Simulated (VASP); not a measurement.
# WS2 in VASP: single point with PBEsol

Aim: the single point of WS2 with PBEsol.

Everything below comes from runs of VASP 6.6.1. Logs are shortened: lines on timing, memory, paths and dates and some standing lists are left out, and cuts for length are marked.

**1. The cell of the first run**

The cell holds a sheet with vacuum, 3 atoms: a = 3.146 Å, b = 3.146 Å, c = 30.080 Å, α = 90.00°, β = 90.00°, γ = 120.00°.

**2. Single point, PBEsol**

INCAR reads:

```
PREC = Accurate
ENCUT = 400
EDIFF = 1E-6
ISMEAR = 0
SIGMA = 0.03
LREAL = False
LASPH = True
NELM = 120
ALGO = Normal
ISIF = 2
LWAVE = False
LCHARG = True
LDIPOL = True
IDIPOL = 3
DIPOL = 0.5 0.5 0.285
GGA = PS
LELF = True
LVHAR = True
LVACPOTAV = True
NBANDS = 20
GGA_COMPAT = False
NELMDL = -8
```

KPOINTS reads:

```
Automatic mesh
0
Gamma
  12 12 1
```

POSCAR reads:

```
WS2
1.0
    3.1458461328      0.0000000000      0.0000000000
   -1.5729230664      2.7243826674      0.0000000000
    0.0000000000      0.0000000000     30.0800000023
S W
2 1
Direct
    0.6666666667      0.3333333333      0.2328140705
    0.6666666667      0.3333333333      0.3369997592
    0.3333333333      0.6666666667      0.2849069149
```

Potentials or basis: VASP PAW PBE potentials, release 64 (S, W_sv).

The run is started by

```sh
$ cat potpaw_PBE.64/S/POTCAR potpaw_PBE.64/W_sv/POTCAR > POTCAR
$ mpirun -np 1 vasp_std > vasp.out
```

OUTCAR:

```text
PREC = Accurate
   ENCUT = 400
   EDIFF = 1E-6
   ISMEAR = 0
   LREAL = False
   LASPH = True
   NELM = 120
   ISIF = 2
   GGA = PS
   NELMDL = -8

 ion  position               nearest neighbor table
   1  0.667  0.333  0.233-   3 2.40   3 2.40   3 2.40
   2  0.667  0.333  0.337-   3 2.40   3 2.40   3 2.40
   3  0.333  0.667  0.285-   2 2.40   2 2.40   2 2.40   1 2.40   1 2.40   1 2.40

  LATTYP: Found a hexagonal cell.
 ALAT       =     3.1458461328
 C/A-ratio  =     9.5618154012

  Lattice vectors:

 A1 = (   3.1458461328,   0.0000000000,   0.0000000000)
 A2 = (  -1.5729230664,   2.7243826674,   0.0000000000)
 A3 = (   0.0000000000,   0.0000000000,  30.0800000023)

Analysis of symmetry for initial positions (statically):
=====================================================================
 Subroutine PRICEL returns:
 Original cell was already a primitive cell.

 Routine SETGRP: Setting up the symmetry group for a
 hexagonal supercell.

 Subroutine GETGRP returns: Found 12 space group operations
 (whereof  6 operations were pure point group operations)
 out of a pool of 24 trial point group operations.

The static configuration has the point symmetry C_3v.
 The point group associated with its full space group is D_3h.

Analysis of symmetry for dynamics (positions and initial velocities):
=====================================================================
 Subroutine PRICEL returns:
 Original cell was already a primitive cell.

 Routine SETGRP: Setting up the symmetry group for a
 hexagonal supercell.

 Subroutine GETGRP returns: Found 12 space group operations
 (whereof  6 operations were pure point group operations)
 out of a pool of 24 trial point group operations.

The dynamic configuration has the point symmetry C_3v.
 The point group associated with its full space group is D_3h.

 Subroutine INISYM returns: Found 12 space group operations
 (whereof  6 operations are pure point group operations),
 and found     1 'primitive' translations

----------------------------------------------------------------------------------------

                                     Primitive cell

  volume of cell :     257.8003

  direct lattice vectors                    reciprocal lattice vectors
     3.145846133  0.000000000  0.000000000     0.317879501  0.183527816  0.000000000
    -1.572923066  2.724382667  0.000000000     0.000000000  0.367055631  0.000000000
     0.000000000  0.000000000 30.080000002     0.000000000  0.000000000  0.033244681

  length of vectors
     3.145846133  3.145846133 30.080000002     0.367055631  0.367055631  0.033244681

  position of ions in fractional coordinates (direct lattice)
     0.666666667  0.333333333  0.232814070
     0.666666667  0.333333333  0.336999759
     0.333333333  0.666666667  0.284906915

  ion indices of the primitive-cell ions
   primitive index   ion index
                 1           1
                 2           2
                 3           3

----------------------------------------------------------------------------------------

 KPOINTS: Automatic mesh

Automatic generation of k-mesh.
 Grid dimensions read from file:
 generate k-points for:   12   12    1

 Generating k-lattice:

  Cartesian coordinates                     Fractional coordinates (reciprocal lattice)
     0.026489958  0.015293985  0.000000000     0.083333333 -0.000000000  0.000000000
     0.000000000  0.030587969  0.000000000     0.000000000  0.083333333  0.000000000
     0.000000000  0.000000000  0.033244681     0.000000000  0.000000000  1.000000000

  Length of vectors
     0.030587969  0.030587969  0.033244681

  Shift w.r.t. Gamma in fractional coordinates (k-lattice)
     0.000000000  0.000000000  0.000000000

 Subroutine IBZKPT returns following result:
 ===========================================

 Found     19 irreducible k-points:

 Following reciprocal coordinates:
            Coordinates               Weight
  0.000000  0.000000  0.000000      1.000000
  0.083333 -0.000000  0.000000      6.000000
  0.166667 -0.000000  0.000000      6.000000
  0.250000  0.000000  0.000000      6.000000
  0.333333  0.000000  0.000000      6.000000
  0.416667  0.000000  0.000000      6.000000
[... 11 lines left out ...]
  0.333333  0.250000  0.000000     12.000000
  0.333333  0.333333  0.000000      2.000000
   k-points           NKPTS =     19   k-points in BZ     NKDIM =     19   number of bands    NBANDS=     20
   number of dos      NEDOS =    301   number of ions     NIONS =      3
   total plane-waves  NPLWV = 112896
   dimension x,y,z NGX =    24 NGY =   24 NGZ =  196
   dimension x,y,z NGXF=    48 NGYF=   48 NGZF=  392
   ions per type =               2   1
   NGX,Y,Z   is equivalent  to a cutoff of  12.68, 12.68, 10.83 a.u.
   NGXF,Y,Z  is equivalent  to a cutoff of  25.37, 25.37, 21.67 a.u.
 SYSTEM =  unknown system
   PREC   = accura    normal or accurate (medium, high low for compatibility)
   ISTART =      0    job   : 0-new  1-cont  2-samecut
   ICHARG =      2    charge: 1-file 2-atom 10-const
   ISPIN  =      1    spin polarized calculation?
   LNONCOLLINEAR =      F non collinear calculations
   LSORBIT =      F    spin-orbit coupling
   LASPH  =      T    aspherical Exc in radial PAW
   ENCUT  =  400.0 eV  29.40 Ry    5.42 a.u.   5.13  5.13 49.05*2*pi/ulx,y,z
   NELM   =    120;   NELMIN=  2; NELMDL= -8     # of ELM steps
   EDIFF  = 0.1E-05   stopping-criterion for ELM
   LREAL  =      F    real-space projection
   EDIFFG = 0.1E-04   stopping-criterion for IOM
   NSW    =      0    number of steps for IOM
   IBRION =     -1    ionic relax: 0-MD 1-quasi-New 2-CG
   NFREE  =      0    steps in history (QN), initial steepest desc. (CG)
   ISIF   =      2    stress and relaxation
   ISYM   =      2    0-nonsym 1-usesym 2-fastsym
   POTIM  = 0.5000    time-step for ionic-motion
   TEBEG  =    0.0;   TEEND  =   0.0 temperature during run
   PSTRESS=    0.0 pullay stress
   NELECT =      26.0000    total number of electrons
   NUPDOWN=      -1.0000    fix difference up-down
   EMIN   =  10.00;   EMAX   =-10.00  energy-range for DOS
   EFERMI =   0.00;   METHOD = LEGACY
   ISMEAR =     0;   SIGMA  =   0.03  broadening in eV -4-tet -1-fermi 0-gaus
   EFERMI_NEDOS =   21; number of points for ismear=-14 and -15
   IALGO  =     38    algorithm
   IMIX   =      4    mixing-type and parameters
     AMIX     =   0.40;   BMIX     =  1.00
     AMIX_MAG =   1.60;   BMIX_MAG =  1.00
  volume/ion in A,a.u.               =      85.93       579.91
  Fermi-wavevector in a.u.,A,eV,Ry     =   0.762029  1.440026  7.900742  0.580688
  Thomas-Fermi vector in A             =   1.861400
   LORBIT       =      0    0 simple, 1 ext, 2 COOP (PROOUT), +10 PAW based schemes
   GGA     = PS    functional components
   LHFCALC =     F    Hartree Fock is set to
   AEXX    =    0.0000 exact exchange contribution
   IVDW    =     0    specifies the selected vdW correction
   LEPSILON=     F    determine dielectric tensor
   LRPA    =     F    only Hartree local field effects (RPA)
 non-spin polarized calculation
 Gauss-broadening in eV      SIGMA  =   0.03
  energy-cutoff  :      400.00
  volume of cell :      257.80
 maximum number of plane-waves:      4705
 NGX is ok and might be reduce to    24

 dipolmoment           0.000000      0.000000     -0.000026 electrons x Angstroem

 number of electron      25.9999996 magnetization

 dipolmoment           0.000000      0.000000      0.000005 electrons x Angstroem

 Free energy of the ion-electron system (eV)
  ---------------------------------------------------
  ext. energy  EPLUGINS =         0.00000000
  ---------------------------------------------------
  free energy    TOTEN  =       -25.24741430 eV

  energy without entropy =      -25.24741430  energy(sigma->0) =      -25.24741430

 E-fermi :  -2.9581     XC(G=0):  -2.6183

 val. band max:       -3.1359427089   @ k =   0.3333   0.3333   0.0000
 cond. band min:      -1.1952147507   @ k =   0.3333   0.3333   0.0000
 fundamental gap:      1.9407279582
 Fermi energy:        -2.9580536087

 k-point     1 :       0.0000    0.0000    0.0000
  band No.  band energies     occupation
      1     -77.0422      2.00000
      2     -41.3196      2.00000
      3     -41.1250      2.00000
      4     -41.1250      2.00000
      5     -18.0272      2.00000
      6     -16.3341      2.00000
[... 12 lines left out ...]
     19       2.2722      0.00000
     20       2.5150      0.00000

 k-point     2 :       0.0833   -0.0000    0.0000
  band No.  band energies     occupation
      1     -77.0408      2.00000
      2     -41.3149      2.00000
      3     -41.1512      2.00000
      4     -41.1311      2.00000
      5     -17.9060      2.00000
      6     -16.2894      2.00000
[... 12 lines left out ...]
     19       2.4135      0.00000
     20       2.7456      0.00000

 k-point     3 :       0.1667   -0.0000    0.0000
  band No.  band energies     occupation
      1     -77.0371      2.00000
      2     -41.3020      2.00000
      3     -41.2221      2.00000
      4     -41.1476      2.00000
      5     -17.5606      2.00000
      6     -16.1625      2.00000
[... 12 lines left out ...]
     19       2.8247      0.00000
     20       3.1934      0.00000

 k-point     4 :       0.2500    0.0000    0.0000
  band No.  band energies     occupation
      1     -77.0322      2.00000
      2     -41.3176      2.00000
      3     -41.2842      2.00000
      4     -41.1700      2.00000
      5     -17.0459      2.00000
      6     -15.9755      2.00000
[... 12 lines left out ...]
     19       3.4619      0.00000
     20       3.8758      0.00000

 k-point     5 :       0.3333    0.0000    0.0000
  band No.  band energies     occupation
      1     -77.0272      2.00000
      2     -41.4115      2.00000
      3     -41.2664      2.00000
      4     -41.1923      2.00000
      5     -16.4601      2.00000
      6     -15.7690      2.00000
[... 12 lines left out ...]
     19       4.1269      0.00000
     20       4.2983      0.00000

 k-point     6 :       0.4167    0.0000    0.0000
  band No.  band energies     occupation
      1     -77.0235      2.00000
      2     -41.4793      2.00000
      3     -41.2534      2.00000
      4     -41.2086      2.00000
      5     -15.9610      2.00000
      6     -15.6020      2.00000
[... 12 lines left out ...]
     19       4.3903      0.00000
     20       4.5831      0.00000

 k-point     7 :       0.5000    0.0000    0.0000
  band No.  band energies     occupation
      1     -77.0222      2.00000
      2     -41.5040      2.00000
      3     -41.2486      2.00000
      4     -41.2145      2.00000
      5     -15.7563      2.00000
      6     -15.5368      2.00000
[... 12 lines left out ...]
     19       4.5009      0.00000
     20       4.8179      0.00000
[... 162 lines left out ...]
 k-point    15 :       0.3333    0.1667    0.0000
  band No.  band energies     occupation
      1     -77.0222      2.00000
      2     -41.4568      2.00000
      3     -41.2637      2.00000
      4     -41.2486      2.00000
      5     -15.7823      2.00000
      6     -15.5152      2.00000
[... 12 lines left out ...]
     19       5.1843      0.00000
     20       5.3925      0.00000

 k-point    16 :       0.4167    0.1667    0.0000
  band No.  band energies     occupation
      1     -77.0210      2.00000
      2     -41.4731      2.00000
      3     -41.2741      2.00000
      4     -41.2445      2.00000
      5     -15.6017      2.00000
      6     -15.4519      2.00000
[... 12 lines left out ...]
     19       5.5690      0.00000
     20       6.1401      0.00000

 k-point    17 :       0.2500    0.2500    0.0000
  band No.  band energies     occupation
      1     -77.0222      2.00000
      2     -41.4344      2.00000
      3     -41.2868      2.00000
      4     -41.2486      2.00000
      5     -15.7907      2.00000
      6     -15.5079      2.00000
[... 12 lines left out ...]
     19       4.9747      0.00000
     20       5.4190      0.00000

 k-point    18 :       0.3333    0.2500    0.0000
  band No.  band energies     occupation
      1     -77.0203      2.00000
      2     -41.4388      2.00000
      3     -41.3250      2.00000
      4     -41.2421      2.00000
      5     -15.5123      2.00000
      6     -15.3995      2.00000
[... 12 lines left out ...]
     19       4.6949      0.00000
     20       6.0509      0.00000

 k-point    19 :       0.3333    0.3333    0.0000
  band No.  band energies     occupation
      1     -77.0196      2.00000
      2     -41.4086      2.00000
      3     -41.3711      2.00000
      4     -41.2397      2.00000
      5     -15.4109      2.00000
      6     -15.3531      2.00000
[... 12 lines left out ...]
     19       4.0589      0.00000
     20       6.2374      0.00000

------------------------ aborting loop because EDIFF is reached ----------------------------------------

  FORCE on cell =-STRESS in cart. coord.  units (eV):
  Direction    XX          YY          ZZ          XY          YZ          ZX
  --------------------------------------------------------------------------------------
  -------------------------------------------------------------------------------------
  Total        0.0320269      0.0320269      0.0339317      0.0000000      0.0000000      0.0000000
  in kB        0.1990407      0.1990407      0.2108784      0.0000000      0.0000000      0.0000000
  external PRESSURE =       0.2029866 kB  Pullay stress =       0.0000000 kB

 VOLUME and BASIS-vectors are now :
 -----------------------------------------------------------------------------
  energy-cutoff  :      400.00
  volume of cell :      257.80
      direct lattice vectors                 reciprocal lattice vectors
     3.145846133  0.000000000  0.000000000     0.317879501  0.183527816  0.000000000
    -1.572923066  2.724382667  0.000000000     0.000000000  0.367055631  0.000000000
     0.000000000  0.000000000 30.080000002     0.000000000  0.000000000  0.033244681

 POSITION                                       TOTAL-FORCE (eV/Angst)
 -----------------------------------------------------------------------------------
      1.57292      0.90813      7.00305        -0.000000      0.000000     -0.019085
      1.57292      0.90813     10.13695        -0.000000      0.000000      0.019085
     -0.00000      1.81626      8.57000         0.000000     -0.000000      0.000000
 -----------------------------------------------------------------------------------
    total drift:                               -0.000000      0.000000      0.000195

  FREE ENERGIE OF THE ION-ELECTRON SYSTEM (eV)
  ---------------------------------------------------
  free  energy   TOTEN  =       -25.2474143018 eV

  energy  without entropy=      -25.2474143018  energy(sigma->0) =      -25.24741430

 vacuum level on the upper side and lower side of the slab         2.570         2.570
```

Wall time 80 s (1 thread of Intel Xeon 8481C, shared host); peak memory 0.34 GiB.

Results:

* Free energy: -25.2474 eV
* Largest force: 0.019 eV/Å
* Band gap on the k mesh: 1.94 eV

Forces in eV/Å, atoms in the order of the input:
```
S    0.000  0.000 -0.019
S    0.000  0.000  0.019
W    0.000  0.000  0.000
```

Caveat: the PAW data sets were made with another functional, which shifts forces and pressure a little; spin-orbit coupling is left out, which moves the levels of the heavy elements.
